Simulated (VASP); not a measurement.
Write the native input for VASP 6.6.1 that does the following.

```
Task                   : single point
Functional             : PBEsol
Potentials or basis    : VASP PAW PBE potentials, release 64 (Zr_sv, N)
Cutoff                 : 520 eV
k mesh                 : 1 × 1 × 1
Occupations            : gaussian, width 0.1 eV
Spin                   : no spin polarisation
Dipole correction      : no
Further INCAR settings : ALGO = Normal; EDIFF = 1e-06; NBANDS = 38
```

The structure of Zr2N lies in POSCAR:

```
Zr2N
1.0
    4.8060165505      0.0000000000      0.0000000000
    0.0000000000      4.8060165505      0.0000000000
    0.0000000000      0.0000000000      3.8437445407
Zr N
4 2
Direct
    0.2912261233      0.2912261233      0.0000000000
    0.7087738767      0.7087738767      0.0000000000
    0.7912261233      0.2087738767      0.5000000000
    0.2087738767      0.7912261233      0.5000000000
    0.0000000000      0.0000000000      0.0000000000
    0.5000000000      0.5000000000      0.5000000000
```

These files were run (other wordings do the same):

INCAR

```
SYSTEM = Zr2N
PREC = Accurate
ENCUT = 520
EDIFF = 1E-6
ISMEAR = 0
SIGMA = 0.1
LREAL = .FALSE.
LASPH = .TRUE.
NELM = 60
ALGO = Normal
ISIF = 2
LWAVE = .FALSE.
LCHARG = .TRUE.
GGA = PS
LELF = .TRUE.
LVHAR = .TRUE.
NBANDS = 38
```

KPOINTS

```
regular mesh
0
G
  1 1 1
  0 0 0
```

Potentials or basis: VASP PAW PBE potentials, release 64 (Zr_sv, N).

Run with:

```console
$ cat potpaw_PBE.64/Zr_sv/POTCAR potpaw_PBE.64/N/POTCAR > POTCAR
$ mpirun -np 1 vasp_gam > vasp.out
```

Results of the run:

| Quantity | Value |
| --- | --- |
| Pressure | 0.4 GPa |
| Largest force | 0.033 eV/Å |

Caveat: the k points lie up to 1.63 Å⁻¹ apart, too coarse for converged energies, forces and pressures; the PAW data sets were made with another functional, which shifts forces and pressure a little.

Run time: 7.9 s on 1 thread of AMD EPYC 9R45 96-Core Processor (Zen 5) (shared host), peak memory 0.14 GiB.
